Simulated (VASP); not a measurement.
# Ti3C: single point with PBE

Crystal: Ti3C.

```
CELL_PARAMETERS angstrom
3.71551 0.00000 0.00000
0.00000 3.71551 0.00000
0.00000 0.00000 3.71551
ATOMIC_POSITIONS crystal
Ti 0.50000 0.50000 0.00000
Ti 0.50000 0.00000 0.50000
Ti 0.00000 0.50000 0.50000
C 0.00000 0.00000 0.00000
```

The cell was generated, and may not be a known phase.

```json
{"Program": "VASP 6.6.1", "Task": "single point", "Functional": "PBE", "Potentials or basis": "VASP PAW PBE potentials, release 64 (Ti_sv, C)", "Cutoff": "600 eV", "k mesh": "5 × 5 × 5", "Occupations": "gaussian, width 0.2 eV", "Spin": "no spin polarisation"}
```

* Pressure: -0.8 GPa
* Band gap on the k mesh: zero (bands 20 and 21 overlap by 1.75 eV)

Levels at points of the mesh, in eV from the Fermi level:
| k point | band 18 | band 19 | band 20 | band 21 | band 22 | band 23 |
| --- | --- | --- | --- | --- | --- | --- |
| (0.00, 0.00, 0.00) | -1.80 | -1.80 | -1.30 | -1.30 | -1.30 | 2.14 |

Wall time 20 s on 1 thread of Intel(R) Xeon(R) Processor (Emerald Rapids) (shared host), peak memory 0.17 GiB.
